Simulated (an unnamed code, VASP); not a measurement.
**One calculation of Mg, two programs**

```
CELL_PARAMETERS angstrom
-2.27865 2.27865 1.23888
2.27865 -2.27865 1.23888
2.27865 2.27865 -1.23888
ATOMIC_POSITIONS crystal
Mg 0.62500 0.87500 0.75000
Mg 0.37500 0.12500 0.25000
```

Change from the starting cell: volume scaled by 0.5, PAW files.

Alike in both runs: task single point; functional PBE; k mesh 16 × 16 × 16; occupations fermi-dirac, width 0.05 eV; no spin polarisation.

```csv
,VASP,unnamed code
version,VASP 6.6.1,unnamed code
potentials or method,"VASP PAW PBE potentials, release 64 (Mg)","PAW with the unnamed code's default frozen-core files, scalar-relativistic"
plane-wave cutoff (eV),520,420
valence electrons in the cell,4,20
```

```csv
,VASP,unnamed code,unnamed code less VASP
pressure (GPa),67.9,67.1,-0.72
"traceless stress, the component that is largest in VASP (GPa)",0.52,0.36,-0.155
```

Both programs put the cell under a high pressure, so it lies far from rest at this level. VASP's potentials hold 4 valence electrons a cell and the unnamed code's 20, so a difference there can come from the potentials and not from the codes.

Noted on VASP's run: the cell as given lies far from equilibrium.

Cost of the runs:

- unnamed code: 11 s of wall time on 1 thread of an Arm Neoverse V1, started by `dft run input.yaml --threads 1 --pin off --max-ram 2048MiB --backend cpu --events-out ev --progress --plain --runs-dir out`.

Each run was timed once on a shared host, so it is rough. A time includes anything else that the run computed. The unnamed code was a development build.
